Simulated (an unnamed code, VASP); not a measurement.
One calculation of Zr, two programs

```
CELL_PARAMETERS angstrom
3.33808 0.00000 0.00000
-1.66904 2.89086 0.00000
0.00000 0.00000 5.32412
ATOMIC_POSITIONS crystal
Zr 0.33333 0.66667 0.25000
Zr 0.66667 0.33333 0.75000
```

Alike in both runs: task single point; functional revPBE; k mesh 18 × 18 × 10; occupations fermi-dirac, width 0.05 eV; collinear spin.

|  | VASP | unnamed code |
| --- | --- | --- |
| version | VASP 6.6.1 | unnamed code |
| potentials or method | VASP PAW PBE potentials, release 64 (Zr_sv) | plane waves (420 eV) with PAW, scalar-relativistic |
| plane-wave cutoff (eV) | 520 | 420 |
| valence electrons in the cell | 24 | 24 |

|  | VASP | unnamed code | unnamed code less VASP |
| --- | --- | --- | --- |
| pressure (GPa) | -6.1 | -6.1 | +0.01 |
| traceless stress, the component that is largest in VASP (GPa) | -0.13 | -0.12 | +0.002 |
| net moment per atom (μB) | 0.00 | 0.00 | 0.000 |

VASP's potentials were made for PBE, not for revPBE. The unnamed code's warnings: seeded moment not kept.
